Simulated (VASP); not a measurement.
# SiB6 (Cmmm) in VASP: further runs, part 2 of 2

VASP 6.6.1.

### Step 3. Single point, PBE

This run uses another cell than the first one, of 8.71 Å³/atom.

File INCAR:

```
SYSTEM = SiB6
PREC = Accurate
ENCUT = 500
EDIFF = 1E-6
ISMEAR = 0
SIGMA = 0.2
LREAL = .FALSE.
LASPH = .TRUE.
NELM = 120
ALGO = Normal
ISIF = 2
LWAVE = .FALSE.
LCHARG = .FALSE.
GGA = PE
NBANDS = 20
GGA_COMPAT = .FALSE.
```

File KPOINTS:

```
Automatic mesh
0
G
  4 4 4
  0 0 0
```

File POSCAR:

```
SiB6
1.0
    2.8596294312     -3.1585123371      0.0000000000
    2.8596294312      3.1585123371      0.0000000000
    0.0000000000      0.0000000000      3.3764403038
Si B
1 6
Direct
    0.0000000000      0.0000000000      0.0000000000
    0.0000000000      0.5000000000      0.2496048923
    0.5000000000      0.0000000000      0.7503951077
    0.0000000000      0.5000000000      0.7503951077
    0.5000000000      0.0000000000      0.2496048923
    0.6355161506      0.3644838494      0.0000000000
    0.3644838494      0.6355161506      0.0000000000
```

Potentials or basis: VASP PAW PBE potentials, release 64 (Si, B).

Started as:

```
$ cat potpaw_PBE.64/Si/POTCAR potpaw_PBE.64/B/POTCAR > POTCAR
$ mpirun -np 1 vasp_std > vasp.out
```

OUTCAR:

```text
SYSTEM = SiB6
   PREC = Accurate
   ENCUT = 500
   EDIFF = 1E-6
   ISMEAR = 0
   LREAL = .FALSE.
   LASPH = .TRUE.
   NELM = 120
   ISIF = 2
   GGA = PE

 ion  position               nearest neighbor table
   1  0.000  0.000  0.000-   2 2.29   3 2.29   4 2.29   5 2.29   2 2.29   4 2.29   3 2.29   5 2.29
                             6 2.30   7 2.30
   2  0.000  0.500  0.250-   4 1.69   4 1.69   6 1.81   7 1.81   1 2.29   1 2.29
   3  0.500  0.000  0.750-   5 1.69   5 1.69   7 1.81   6 1.81   1 2.29   1 2.29
   4  0.000  0.500  0.750-   2 1.69   2 1.69   7 1.81   6 1.81   1 2.29   1 2.29
   5  0.500  0.000  0.250-   3 1.69   3 1.69   6 1.81   7 1.81   1 2.29   1 2.29
   6  0.636  0.364  0.000-   7 1.71   3 1.81   4 1.81   5 1.81   2 1.81   1 2.30
   7  0.364  0.636  0.000-   6 1.71   3 1.81   4 1.81   5 1.81   2 1.81   1 2.30
[... 689 lines left out ...]
  in kB       -2.0651329     -0.3156378     -7.0014015     -0.0000000      0.0000000      0.0000000
  external PRESSURE =      -3.1273907 kB  Pullay stress =       0.0000000 kB

 VOLUME and BASIS-vectors are now :
 -----------------------------------------------------------------------------
  energy-cutoff  :      500.00
  volume of cell :       60.99
      direct lattice vectors                 reciprocal lattice vectors
     2.859629431 -3.158512337  0.000000000     0.174847830 -0.158302374  0.000000000
     2.859629431  3.158512337  0.000000000     0.174847830  0.158302374  0.000000000
     0.000000000  0.000000000  3.376440304     0.000000000  0.000000000  0.296169904

 POSITION                                       TOTAL-FORCE (eV/Angst)
 -----------------------------------------------------------------------------------
      0.00000      0.00000      0.00000        -0.000000     -0.000000      0.000000
      1.42981      1.57926      0.84278         0.000000     -0.000000      0.011778
      1.42981     -1.57926      2.53366        -0.000000     -0.000000     -0.011778
      1.42981      1.57926      2.53366        -0.000000     -0.000000     -0.011778
      1.42981     -1.57926      0.84278         0.000000     -0.000000      0.011778
      2.85963     -0.85606      0.00000        -0.000000      0.026264     -0.000000
      2.85963      0.85606      0.00000        -0.000000     -0.026264      0.000000
 -----------------------------------------------------------------------------------
    total drift:                                0.000000     -0.000000     -0.000000

  FREE ENERGIE OF THE ION-ELECTRON SYSTEM (eV)
  ---------------------------------------------------
  free  energy   TOTEN  =       -41.3873071484 eV

  energy  without entropy=      -41.3473364018  energy(sigma->0) =      -41.36732178
```

It used 20 s of CPU time on 1 thread of Intel Xeon 8481C, on a shared host.

What came out:

| Property | Result |
| --- | --- |
| Free energy | -41.3873 eV |
| Pressure | -0.3 GPa |
| Largest force | 0.026 eV/Å |
| Band gap on the k mesh | zero (bands 11 and 12 overlap by 2.15 eV) |

Forces in eV/Å, atoms in the order of the input:
```
Si   0.000  0.000  0.000
B    0.000  0.000  0.012
B    0.000  0.000 -0.012
B    0.000  0.000 -0.012
B    0.000  0.000  0.012
B    0.000  0.026  0.000
B    0.000 -0.026  0.000
```

Stress tensor (GPa, compression positive):
```
-0.21  0.00  0.00
 0.00 -0.03  0.00
 0.00  0.00 -0.70
```

Levels at points of the mesh, in eV from the Fermi level:
```tsv
k point	band 8	band 9	band 10	band 11	band 12	band 13	band 14	band 15
(0.00, 0.00, 0.00)	-3.06	-3.03	-2.95	-1.64	0.31	3.98	4.13	4.62
(0.50, 0.00, 0.00)	-4.30	-1.88	-1.34	-0.91	1.96	3.11	4.90	5.23
(0.50, 0.50, 0.00)	-1.50	-0.70	-0.67	-0.48	0.56	3.09	3.80	3.83
(0.00, 0.00, 0.50)	-3.75	-1.77	-1.37	-0.98	-0.94	0.04	1.44	2.59
(0.50, 0.00, 0.50)	-4.81	-1.79	-1.58	-0.91	-0.38	0.11	3.59	5.97
(0.50, 0.50, 0.50)	-4.64	-1.45	0.17	1.21	3.58	4.14	4.19	4.33
```

Caveat: the k points lie up to 0.47 Å⁻¹ apart, too coarse for converged energies and pressures of a metal.

### Step 4. Single point, PBE

This run uses another cell than the first one, of 8.12 Å³/atom.

File INCAR:

```
SYSTEM = SiB6
PREC     = Accurate       ! precision mode
ENCUT    = 500            ! plane-wave cutoff, eV
EDIFF    = 1E-6           ! SCF threshold, eV
ISMEAR   = 0              ! smearing method
SIGMA    = 0.1            ! smearing width, eV
LREAL    = .False.        ! projectors in reciprocal space
LASPH    = .True.         ! aspherical terms in the spheres
NELM     = 120            ! most SCF steps
ALGO     = Normal         ! electronic algorithm
ISIF     = 2              ! what is computed and relaxed
LWAVE    = .False.        ! write WAVECAR
LCHARG   = .True.         ! write CHGCAR
GGA      = PE             ! functional
LELF     = .True.         ! ELF
LVHAR    = .True.       
NBANDS   = 20             ! bands
GGA_COMPAT= .False.
```

File KPOINTS:

```
regular mesh
0
Gamma
  6 6 4
  0 0 0
```

File POSCAR:

```
SiB6
1.0
    1.6638367167     -2.8868389057      0.0000000000
    1.6638367167      2.8868389057      0.0000000000
    0.0000000000      0.0000000000      5.9143612802
Si B
1 6
Direct
    0.5000000000      0.5000000000      0.5000000000
    0.0000000000      0.5000000000      0.2587337885
    0.5000000000      0.0000000000      0.7412662115
    0.5000000000      0.0000000000      0.2587337885
    0.0000000000      0.5000000000      0.7412662115
    0.3354935687      0.6645064313      0.0000000000
    0.6645064313      0.3354935687      0.0000000000
```

Started as:

```
$ cat potpaw_PBE.64/Si/POTCAR potpaw_PBE.64/B/POTCAR > POTCAR
$ mpirun -np 1 vasp_std > vasp.out
```

Run time: 28 s. Hardware: 1 thread of Intel Xeon 8481C, shared host; peak memory 0.18 GiB.

Results (log left out):

```
Free energy            : -42.1721 eV
Pressure               : 0.4 GPa
Largest force          : 0.133 eV/Å
Band gap on the k mesh : zero (bands 11 and 12 overlap by 3.16 eV)
```

Forces in eV/Å, atoms in the order of the input:
```
Si   0.000  0.000  0.000
B    0.000  0.000  0.012
B    0.000  0.000 -0.012
B    0.000  0.000  0.012
B    0.000  0.000 -0.012
B    0.000 -0.133  0.000
B    0.000  0.133  0.000
```

Stress tensor (GPa, compression positive):
```
 0.37  0.00  0.00
 0.00  2.16  0.00
 0.00  0.00 -1.39
```

Levels at points of the mesh, in eV from the Fermi level:
| k point | band 9 | band 10 | band 11 | band 12 | band 13 | band 14 |
| --- | --- | --- | --- | --- | --- | --- |
| (0.00, 0.00, 0.00) | -1.68 | 0.03 | 0.66 | 1.85 | 2.47 | 3.93 |
| (0.50, 0.00, 0.00) | -1.85 | -1.36 | -0.45 | -0.27 | 0.26 | 2.35 |
| (0.50, 0.50, 0.00) | -4.73 | -2.85 | -1.22 | 2.17 | 3.64 | 3.67 |
| (0.00, 0.00, 0.50) | -0.95 | -0.93 | 1.31 | 1.98 | 2.37 | 3.86 |
| (0.50, 0.00, 0.50) | -4.24 | -2.47 | -2.02 | -1.85 | 1.94 | 4.89 |
| (0.50, 0.50, 0.50) | -5.27 | -2.72 | -1.51 | -0.96 | 4.11 | 4.12 |

Caveat: the k points lie up to 0.36 Å⁻¹ apart, too coarse for converged energies and pressures of a metal.

### Step 5. Overview

| cell | k mesh | smearing | gap on the mesh (eV) | pressure (GPa) | largest force (eV/Å) |
| --- | --- | --- | --- | --- | --- |
| a = 3.324, b = 3.358, c = 5.895 Å, angles 90.0, 90.0, 119.7°, 7 atoms, atomic positions A | 8 × 8 × 4 | gaussian 0.2 eV | none | 0.0 | 0.06 |
| a = 4.261, b = 4.261, c = 3.376 Å, angles 90.0, 90.0, 95.7°, 7 atoms, atomic positions B | 4 × 4 × 4 | gaussian 0.2 eV | none | -0.3 | 0.03 |
| a = 3.332, b = 3.332, c = 5.914 Å, angles 90.0, 90.0, 120.1°, 7 atoms, atomic positions C | 6 × 6 × 4 | gaussian 0.1 eV | none | 0.4 | 0.13 |

Alike in all rows: task single point; level PBE; potentials or basis VASP PAW PBE potentials, release 64 (Si, B); no spin polarisation; cutoff (eV) 500.

Caveats: some runs use coarse meshes.

Absolute energies hang on the potentials; compare differences alone.
